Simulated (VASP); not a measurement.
A run of VASP 6.6.1:

The input INCAR:

```
SYSTEM = Pb
ALGO = Normal ; DIPOL = 0.5 0.5 0.379
EDIFF = 1E-6 ; ENCUT = 400
GGA = RE ; GGA_COMPAT = .FALSE.
IDIPOL = 3 ; ISIF = 2
ISMEAR = 1 ; IVDW = 12
LASPH = .TRUE. ; LCHARG = .FALSE.
LDIPOL = .TRUE. ; LREAL = .FALSE.
LWAVE = .FALSE. ; NBANDS = 28
NELM = 120 ; NELMDL = -8
PREC = Accurate ; SIGMA = 0.1
```

KPOINTS

```
k-points
0
G
  12 12 1
  0 0 0
```

Contents of POSCAR:

```
Pb
1.0
    3.6095194872      0.0000000000      0.0000000000
   -1.8047597436      3.1259355713      0.0000000000
    0.0000000000      0.0000000000     25.4795303165
Pb
3
Direct
    0.0000000000      0.0000000000      0.2747303389
    0.6666666667      0.3333333333      0.3774187588
    0.3333333333      0.6666666667      0.4845907069
```

Potentials or basis: VASP PAW PBE potentials, release 64 (Pb_d).

The run is started by

```bash
$ cat potpaw_PBE.64/Pb_d/POTCAR > POTCAR
$ mpirun -np 1 vasp_std > vasp.out
```

Hardware: 1 thread of Intel Xeon 8481C (shared host).

Task: Estimate the wall time of this run.

Result: Wall time 4.5 min on 1 thread of Intel Xeon 8481C, with other jobs on the host, peak memory 0.31 GiB. Counts: scf iterations 26, k points 19.
